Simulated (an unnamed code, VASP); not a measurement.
PbSe: VASP beside the unnamed code

Contents of INCAR:

```
PREC = Accurate ; ENCUT = 520
EDIFF = 1E-6 ; ISMEAR = 0
SIGMA = 0.05 ; LREAL = False
LASPH = True ; NELM = 100
ALGO = Normal ; ISIF = 2
LWAVE = False ; LCHARG = False
LDIPOL = True ; IDIPOL = 3
DIPOL = 0.5 0.5 0.500 ; GGA = PS
NBANDS = 61
```

KPOINTS

```
regular mesh
0
Gamma
  8 8 1
```

Contents of POSCAR:

```
PbSe
1.0
    4.3155464023      0.0000000000      0.0000000000
    0.0000000000      4.3155464023      0.0000000000
    0.0000000000      0.0000000000     27.2062085023
Pb Se
5 5
Direct
    0.5000000000      0.5000000000      0.2756723709
    0.0000000000      0.0000000000      0.3878361854
    0.5000000000      0.5000000000      0.5000000000
    0.0000000000      0.0000000000      0.6121638146
    0.5000000000      0.5000000000      0.7243276291
    0.0000000000      0.0000000000      0.2756723709
    0.5000000000      0.5000000000      0.3878361854
    0.0000000000      0.0000000000      0.5000000000
    0.5000000000      0.5000000000      0.6121638146
    0.0000000000      0.0000000000      0.7243276291
```

Input for the unnamed code:

```yaml
crystal:
  lattice:
    - [4.3155464023, 0.0, 0.0]
    - [0.0, 4.3155464023, 0.0]
    - [0.0, 0.0, 27.2062085023]
  atoms:
    - { symbol: Pb, position: [0.5, 0.5, 0.2756723709] }
    - { symbol: Se, position: [0.0, 0.0, 0.2756723709] }
    - { symbol: Pb, position: [0.0, 0.0, 0.3878361854] }
    - { symbol: Se, position: [0.5, 0.5, 0.3878361854] }
    - { symbol: Pb, position: [0.5, 0.5, 0.5] }
    - { symbol: Se, position: [0.0, 0.0, 0.5] }
    - { symbol: Pb, position: [0.0, 0.0, 0.6121638146] }
    - { symbol: Se, position: [0.5, 0.5, 0.6121638146] }
    - { symbol: Pb, position: [0.5, 0.5, 0.7243276291] }
    - { symbol: Se, position: [0.0, 0.0, 0.7243276291] }
basis:
  ecutwfc: 420
kpoints:
  mp_grid: { grid: [8, 8, 1] }
hamiltonian:
  xc: pbesol
scf:
  occupations: { method: gaussian, width: 0.05 }
output:
  forces: true
  stress: true
  eigenvalues: true
  write_density: true
  write_potential: true
  elf: true
  volumetric_format: npy
efield:
  axis: 3
  dipole_correction: true
```

Alike in both runs: task single point; functional PBEsol; k mesh 8 × 8 × 1; occupations gaussian, width 0.05 eV; no spin polarisation.

|  | VASP | unnamed code |
| --- | --- | --- |
| version | VASP 6.6.1 | unnamed code |
| potentials or method | VASP PAW PBE potentials, release 64 (Pb_d, Se) | scalar-relativistic, plane waves, PAW |
| plane-wave cutoff (eV) | 520 | 420 |
| valence electrons in the cell | 100 | 150 |

The unnamed code gave:

| Item | Value |
| --- | --- |
| gap on the k mesh at the Fermi level (eV) | 0.61 |
| least direct gap on the mesh (eV) | 0.61 |
| rms of the force components (eV/Å) | 0.163 |

Task: Which values does VASP return?

Result: gap on the k mesh at the Fermi level (eV): 0.61; least direct gap on the mesh (eV): 0.61; rms of the force components (eV/Å): 0.162.

VASP's potentials were made for PBE, not for PBEsol. VASP's potentials hold 100 valence electrons a cell and the unnamed code's 150, so a difference there can come from the potentials and not from the codes. The unnamed code's warnings: xc potential rough in thin density.

Spin-orbit coupling is off throughout.

Time and hardware:

|  | VASP | unnamed code |
| --- | --- | --- |
| wall time | not given | 96 s |
| run on | 1 core | 1 thread |
| processor | AMD EPYC 7R43 (Zen 3) | Intel Xeon at 2.7 GHz |
| launch command | `mpirun -np 1 vasp_std > vasp.out` | `dft run input.yaml --threads 1 --pin off --max-ram 2560MiB --backend cpu --events-out ev --progress --plain --runs-dir out` |

Each time is that of a single run on a shared host, so it is rough. A run may also have computed things that aren't shown. The unnamed code was a development build.
